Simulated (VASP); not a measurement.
# Ag (I4/mmm) in VASP: further runs

The runs below take Ag through single point, with PBE.

Program: VASP 6.6.1. These are calculated values, not measurements. Logs are shortened: lines on timing, memory, paths and dates and some standing lists are left out, and cuts for length are marked.

### Step 1. The cell of the first run

Symmetry: I4/mmm, No. 139, tetragonal system. Conventional cell: a = 2.745 Å, b = 2.745 Å, c = 4.188 Å, α = 90.00°, β = 90.00°, γ = 90.00°. Ag (site symmetry 4/mmm) has 12 Ag at 2.74 to 2.86 Å within 3.6 Å.

### Step 2. Single point, PBE (strain -0.050 along x and y, +0.025 along z)

INCAR reads:

```
ALGO     = Normal         # electronic algorithm
EDIFF    = 1E-6           # SCF threshold, eV
ENCUT    = 520            # plane-wave cutoff, eV
GGA      = PE             # functional
ISIF     = 2              # what is computed and relaxed
ISMEAR   = 0              # smearing method
LASPH    = T              # aspherical terms in the spheres
LCHARG   = F              # write CHGCAR
LREAL    = F              # projectors in reciprocal space
LWAVE    = F              # write WAVECAR
NBANDS   = 12             # bands
NELM     = 60             # most SCF steps
PREC     = Accurate       # precision mode
SIGMA    = 0.15           # smearing width, eV
```

KPOINTS reads:

```
k-points
0
Gamma
  20 20 20
```

POSCAR reads:

```
Ag
1.0
    0.0000000000      1.9409450000      2.0941775000
    1.9409450000      0.0000000000      2.0941775000
    1.9409450000      1.9409450000      0.0000000000
Ag
1
Direct
    0.0000000000      0.0000000000      0.0000000000
```

Potentials or basis: VASP PAW PBE potentials, release 64 (Ag).

Launch:

```bash
> cat potpaw_PBE.64/Ag/POTCAR > POTCAR
> mpirun -np 1 vasp_std > vasp.out
```

OUTCAR:

```text
EDIFF = 1E-6
   ENCUT = 520
   GGA = PE
   ISIF = 2
   ISMEAR = 0
   LASPH = T
   LREAL = F
   NELM = 60
   PREC = Accurate

 ion  position               nearest neighbor table
   1  0.000  0.000  0.000-

  LATTYP: Found a body centered tetragonal cell.
 ALAT       =     2.7449107428
 C/A-ratio  =     1.5258620015

  Lattice vectors:

 A1 = (  -1.9409450000,   0.0000000000,   2.0941775000)
 A2 = (   1.9409450000,   0.0000000000,   2.0941775000)
 A3 = (   0.0000000000,   1.9409450000,  -2.0941775000)

Analysis of symmetry for initial positions (statically):
=====================================================================
 Subroutine PRICEL returns:
 Original cell was already a primitive cell.

 Routine SETGRP: Setting up the symmetry group for a
 body centered tetragonal supercell.

 Subroutine GETGRP returns: Found 16 space group operations
 (whereof 16 operations were pure point group operations)
 out of a pool of 16 trial point group operations.

The static configuration has the point symmetry D_4h.

Analysis of symmetry for dynamics (positions and initial velocities):
=====================================================================
 Subroutine PRICEL returns:
 Original cell was already a primitive cell.

 Routine SETGRP: Setting up the symmetry group for a
 body centered tetragonal supercell.

 Subroutine GETGRP returns: Found 16 space group operations
 (whereof 16 operations were pure point group operations)
 out of a pool of 16 trial point group operations.

The dynamic configuration has the point symmetry D_4h.

 Subroutine INISYM returns: Found 16 space group operations
 (whereof 16 operations are pure point group operations),
 and found     1 'primitive' translations

----------------------------------------------------------------------------------------

                                     Primitive cell

  volume of cell :      15.7787

  direct lattice vectors                    reciprocal lattice vectors
     0.000000000  1.940945000  2.094177500    -0.257606475  0.257606475  0.238757221
     1.940945000  0.000000000  2.094177500     0.257606475 -0.257606475  0.238757221
     1.940945000  1.940945000  0.000000000     0.257606475  0.257606475 -0.238757221

  length of vectors
     2.855319053  2.855319053  2.744910743     0.435576862  0.435576862  0.435576862

  position of ions in fractional coordinates (direct lattice)
     0.000000000  0.000000000  0.000000000

  ion indices of the primitive-cell ions
   primitive index   ion index
                 1           1

----------------------------------------------------------------------------------------

 KPOINTS: k-points

Automatic generation of k-mesh.
 Grid dimensions read from file:
 generate k-points for:   20   20   20

 Generating k-lattice:

  Cartesian coordinates                     Fractional coordinates (reciprocal lattice)
    -0.012880324  0.012880324  0.011937861     0.050000000  0.000000000  0.000000000
     0.012880324 -0.012880324  0.011937861     0.000000000  0.050000000  0.000000000
     0.012880324  0.012880324 -0.011937861    -0.000000000 -0.000000000  0.050000000

  Length of vectors
     0.021778843  0.021778843  0.021778843

  Shift w.r.t. Gamma in fractional coordinates (k-lattice)
     0.000000000  0.000000000  0.000000000

 Subroutine IBZKPT returns following result:
 ===========================================

 Found    641 irreducible k-points:

 Following reciprocal coordinates:
            Coordinates               Weight
  0.000000  0.000000  0.000000      1.000000
  0.050000 -0.000000  0.000000      8.000000
  0.100000 -0.000000  0.000000      8.000000
  0.150000  0.000000  0.000000      8.000000
  0.200000 -0.000000  0.000000      8.000000
  0.250000  0.000000  0.000000      8.000000
[... 16 lines left out ...]
 -0.400000  0.050000  0.000000      8.000000
 -0.350000  0.050000  0.000000      8.000000
 [... further k-points ...]
   k-points           NKPTS =    641   k-points in BZ     NKDIM =    641   number of bands    NBANDS=     12
   number of dos      NEDOS =    301   number of ions     NIONS =      1
   total plane-waves  NPLWV =  11520
   dimension x,y,z NGX =    24 NGY =   24 NGZ =   20
   dimension x,y,z NGXF=    48 NGYF=   48 NGZF=   40
   ions per type =               1
   NGX,Y,Z   is equivalent  to a cutoff of  13.97, 13.97, 12.11 a.u.
   NGXF,Y,Z  is equivalent  to a cutoff of  27.95, 27.95, 24.23 a.u.
 SYSTEM =  unknown system
   PREC   = accura    normal or accurate (medium, high low for compatibility)
   ISTART =      0    job   : 0-new  1-cont  2-samecut
   ICHARG =      2    charge: 1-file 2-atom 10-const
   ISPIN  =      1    spin polarized calculation?
   LNONCOLLINEAR =      F non collinear calculations
   LSORBIT =      F    spin-orbit coupling
   LASPH  =      T    aspherical Exc in radial PAW
   ENCUT  =  520.0 eV  38.22 Ry    6.18 a.u.   5.31  5.31  5.10*2*pi/ulx,y,z
   NELM   =     60;   NELMIN=  2; NELMDL= -5     # of ELM steps
   EDIFF  = 0.1E-05   stopping-criterion for ELM
   LREAL  =      F    real-space projection
   EDIFFG = 0.1E-04   stopping-criterion for IOM
   NSW    =      0    number of steps for IOM
   IBRION =     -1    ionic relax: 0-MD 1-quasi-New 2-CG
   NFREE  =      0    steps in history (QN), initial steepest desc. (CG)
   ISIF   =      2    stress and relaxation
   ISYM   =      2    0-nonsym 1-usesym 2-fastsym
   POTIM  = 0.5000    time-step for ionic-motion
   TEBEG  =    0.0;   TEEND  =   0.0 temperature during run
   PSTRESS=    0.0 pullay stress
   NELECT =      11.0000    total number of electrons
   NUPDOWN=      -1.0000    fix difference up-down
   EMIN   =  10.00;   EMAX   =-10.00  energy-range for DOS
   EFERMI =   0.00;   METHOD = LEGACY
   ISMEAR =     0;   SIGMA  =   0.15  broadening in eV -4-tet -1-fermi 0-gaus
   EFERMI_NEDOS =   21; number of points for ismear=-14 and -15
   IALGO  =     38    algorithm
   IMIX   =      4    mixing-type and parameters
     AMIX     =   0.40;   BMIX     =  1.00
     AMIX_MAG =   1.60;   BMIX_MAG =  1.00
  volume/ion in A,a.u.               =      15.78       106.48
  Fermi-wavevector in a.u.,A,eV,Ry     =   1.451607  2.743140 28.669695  2.107163
  Thomas-Fermi vector in A             =   2.569085
   LORBIT       =      0    0 simple, 1 ext, 2 COOP (PROOUT), +10 PAW based schemes
   GGA     = PE    functional components
   LHFCALC =     F    Hartree Fock is set to
   AEXX    =    0.0000 exact exchange contribution
   IVDW    =     0    specifies the selected vdW correction
   LEPSILON=     F    determine dielectric tensor
   LRPA    =     F    only Hartree local field effects (RPA)
 non-spin polarized calculation
 Gauss-broadening in eV      SIGMA  =   0.15
  energy-cutoff  :      520.00
  volume of cell :       15.78
 maximum number of plane-waves:       443
 NGX is ok and might be reduce to    24

 number of electron      10.9999999 magnetization

 Free energy of the ion-electron system (eV)
  ---------------------------------------------------
  ext. energy  EPLUGINS =         0.00000000
  ---------------------------------------------------
  free energy    TOTEN  =        -2.62105696 eV

  energy without entropy =       -2.61852254  energy(sigma->0) =       -2.61978975

 E-fermi :   9.6113     XC(G=0): -12.6786

 val. band max:        9.6079138553   @ k =   0.5000   0.1500   0.3500
 cond. band min:       9.6169036826   @ k =  -0.3500   0.1500   0.1000
 fundamental gap:      0.0089898273
 Fermi energy:         9.6112955013

 k-point     1 :       0.0000    0.0000    0.0000
  band No.  band energies     occupation
      1       1.2014      2.00000
      2       4.0864      2.00000
      3       4.6535      2.00000
      4       4.6535      2.00000
      5       5.3189      2.00000
      6       5.9124      2.00000
      7      25.8179      0.00000
      8      28.9305      0.00000
      9      30.1977      0.00000
     10      30.1977      0.00000
     11      34.7586      0.00000
     12      36.1805      0.00000

 k-point     2 :       0.0500   -0.0000    0.0000
  band No.  band energies     occupation
      1       1.2853      2.00000
      2       4.1024      2.00000
      3       4.6401      2.00000
      4       4.6774      2.00000
      5       5.3158      2.00000
      6       5.8961      2.00000
      7      25.8568      0.00000
      8      28.7153      0.00000
      9      29.7634      0.00000
     10      30.2505      0.00000
     11      34.9771      0.00000
     12      35.9318      0.00000

 k-point     3 :       0.1000   -0.0000    0.0000
  band No.  band energies     occupation
      1       1.5295      2.00000
      2       4.1409      2.00000
      3       4.6085      2.00000
      4       4.7435      2.00000
      5       5.3184      2.00000
      6       5.8537      2.00000
      7      25.8413      0.00000
      8      27.6610      0.00000
      9      29.5968      0.00000
     10      30.3924      0.00000
     11      34.0303      0.00000
     12      35.9563      0.00000
[... 286 lines left out ...]
 k-point    23 :      -0.4000    0.0500    0.0000
  band No.  band energies     occupation
      1       2.7421      2.00000
      2       4.2023      2.00000
      3       4.7404      2.00000
      4       6.2728      2.00000
      5       6.2881      2.00000
      6       8.1925      2.00000
      7      15.1057      0.00000
      8      24.5096      0.00000
      9      27.6504      0.00000
     10      29.7594      0.00000
     11      32.9478      0.00000
     12      34.3830      0.00000

 k-point    24 :      -0.3500    0.0500    0.0000
  band No.  band energies     occupation
      1       2.8049      2.00000
      2       4.2648      2.00000
      3       4.7990      2.00000
      4       5.9571      2.00000
      5       6.1048      2.00000
      6       7.2251      2.00000
      7      16.7777      0.00000
      8      24.8040      0.00000
      9      28.0319      0.00000
     10      30.5040      0.00000
     11      32.8426      0.00000
     12      34.2137      0.00000

 [... further k-points ...]

------------------------ aborting loop because EDIFF is reached ----------------------------------------

  FORCE on cell =-STRESS in cart. coord.  units (eV):
  Direction    XX          YY          ZZ          XY          YZ          ZX
  --------------------------------------------------------------------------------------
  -------------------------------------------------------------------------------------
  Total        1.7465421      1.7465421      1.2332194      0.0000000     -0.0000000      0.0000000
  in kB      177.3453062    177.3453062    125.2221005      0.0000000     -0.0000000      0.0000000
  external PRESSURE =     159.9709043 kB  Pullay stress =       0.0000000 kB

 VOLUME and BASIS-vectors are now :
 -----------------------------------------------------------------------------
  energy-cutoff  :      520.00
  volume of cell :       15.78
      direct lattice vectors                 reciprocal lattice vectors
     0.000000000  1.940945000  2.094177500    -0.257606475  0.257606475  0.238757221
     1.940945000  0.000000000  2.094177500     0.257606475 -0.257606475  0.238757221
     1.940945000  1.940945000  0.000000000     0.257606475  0.257606475 -0.238757221

 POSITION                                       TOTAL-FORCE (eV/Angst)
 -----------------------------------------------------------------------------------
      0.00000      0.00000      0.00000         0.000000     -0.000000      0.000000
 -----------------------------------------------------------------------------------
    total drift:                                0.000000      0.000000     -0.000000

  FREE ENERGIE OF THE ION-ELECTRON SYSTEM (eV)
  ---------------------------------------------------
  free  energy   TOTEN  =        -2.6210569647 eV

  energy  without entropy=       -2.6185225439  energy(sigma->0) =       -2.61978975
```

Run time: 82 s. Hardware: 1 thread of Intel Xeon Platinum 8375C at 2.90GHz (Ice Lake), shared host; peak memory 0.23 GiB.

What came out:

```yaml
Free_energy: -2.6211 eV
Pressure: 16.0 GPa
Band_gap_on_the_k_mesh: zero (an odd number of electrons rules out a gap without spin polarisation)
```

Levels at points of the mesh, in eV from the Fermi level:
```csv
k point,band 4,band 5,band 6,band 7,band 8,band 9
"(0.00, 0.00, 0.00)",-4.96,-4.29,-3.70,16.21,19.32,20.59
"(0.50, 0.00, 0.00)",-3.18,-2.96,-0.66,4.04,14.99,18.19
"(0.50, 0.50, 0.00)",-2.86,-2.86,0.61,6.05,11.97,11.97
"(0.50, 0.00, 0.50)",-3.04,-2.60,1.96,7.99,10.51,10.68
```

Caveat: the cell differs from its parent crystal (strain -0.050 along x and y, +0.025 along z); the stress differs along the axes, from 13 to 18 GPa.

### Step 3. Single point, PBE (strain -0.025 along x and y, +0.000 along z)

INCAR reads:

```
SYSTEM = Ag
  PREC = Accurate
  ENCUT = 520
  EDIFF = 1E-6
  ISMEAR = 0
  SIGMA = 0.15
  LREAL = .FALSE.
  LASPH = .TRUE.
  NELM = 100
  ALGO = Fast
  ISIF = 2
  LWAVE = .FALSE.
  LCHARG = .TRUE.
  GGA = PE
  LELF = .TRUE.
  LVHAR = .TRUE.
  NBANDS = 12
```

KPOINTS reads:

```
regular mesh
0
G
  20 20 20
  0 0 0
```

POSCAR reads:

```
Ag
1.0
    0.0000000000      1.9920225000      2.0431000000
    1.9920225000      0.0000000000      2.0431000000
    1.9920225000      1.9920225000      0.0000000000
Ag
1
Direct
    0.0000000000      0.0000000000      0.0000000000
```

Potentials or basis: VASP PAW PBE potentials, release 64 (Ag).

Launch:

```bash
> cat potpaw_PBE.64/Ag/POTCAR > POTCAR
> mpirun -np 1 vasp_std > vasp.out
```

Run time: 2.3 min. Hardware: 1 thread of Intel Xeon Platinum 8375C at 2.90GHz (Ice Lake), shared host; peak memory 0.24 GiB.

It converged, with:

```yaml
Free_energy: -2.6687 eV
Pressure: 11.4 GPa
Band_gap_on_the_k_mesh: zero (an odd number of electrons rules out a gap without spin polarisation)
```

Stress tensor (GPa, compression positive):
```
11.80  0.00  0.00
 0.00 11.80  0.00
 0.00  0.00 10.45
```

Levels at points of the mesh, in eV from the Fermi level:
```csv
k point,band 3,band 4,band 5,band 6,band 7,band 8,band 9,band 10
"(0.00, 0.00, 0.00)",-4.96,-4.96,-3.98,-3.80,16.11,19.72,20.11,20.11
"(0.50, 0.00, 0.00)",-4.96,-3.06,-2.98,-0.56,3.88,15.30,18.13,18.68
"(0.50, 0.50, 0.00)",-3.05,-2.80,-2.80,1.24,6.70,11.21,11.21,18.07
"(0.50, 0.00, 0.50)",-3.06,-2.85,-2.72,1.69,7.34,10.73,10.78,17.63
```

Caveat: the cell differs from its parent crystal (strain -0.025 along x and y, +0.000 along z); the cell stands under pressure.
